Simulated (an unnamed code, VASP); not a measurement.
BaTiO3 in VASP and in the unnamed code

```
Ba Ti O
1.0
     2.82767    1.63255    2.31773
    -2.82767    1.63255    2.31773
     0.00000   -3.26511    2.31773
Ba Ti O
1 1 3
Direct
  0.00000 0.00000 0.00000
  0.51400 0.51400 0.51400
  0.49160 0.49160 0.98150
  0.49160 0.98150 0.49160
  0.98150 0.49160 0.49160
```

Alike in both runs: task single point; functional r2SCAN; k mesh 6 × 6 × 6; occupations tetrahedron; no spin polarisation.

```csv
,VASP,unnamed code
version,VASP 6.6.1,unnamed code
potentials or method,"VASP PAW PBE potentials, release 64 (Ba_sv, Ti_sv, O)","scalar-relativistic, plane waves, PAW"
plane-wave cutoff (eV),520,500
valence electrons in the cell,40,40
```

|  | VASP | unnamed code | unnamed code less VASP |
| --- | --- | --- | --- |
| gap on the k mesh at the Fermi level (eV) | 2.75 | 2.77 | +0.023 |
| least direct gap on the mesh (eV) | 3.14 | 3.13 | -0.018 |
| pressure (GPa) | 3.9 | 1.9 | -2.01 |
| traceless stress, the component that is largest in VASP (GPa) | -0.18 | -0.11 | +0.077 |
| rms of the force components (eV/Å) | 0.095 | 0.053 | -0.0419 |

VASP's potentials were made for PBE, not for r2SCAN. Atom by atom the forces differ by 0.061 eV/Å (rms over components). The unnamed code's warnings: band table not solved further, tetrahedron derivatives may miss energy slope.

Spin-orbit coupling is off throughout.

Time and hardware:

|  | VASP | unnamed code |
| --- | --- | --- |
| wall time | not given | 18 s |
| run on | 1 core | 1 thread |
| processor | Intel Xeon Platinum 8259CL (Skylake/Cascade Lake) | Intel Xeon Platinum 8259CL (Skylake/Cascade Lake) |
| launch command | `mpirun -np 1 vasp_std > vasp.out` | `dft run input.yaml --threads 1 --pin off --max-ram 2560MiB --backend cpu --events-out ev --progress --plain --runs-dir out` |

Each run was timed once on a shared host, so it is rough. A time includes anything else that the run computed. The unnamed code was a development build. These times show the scale of the cost.
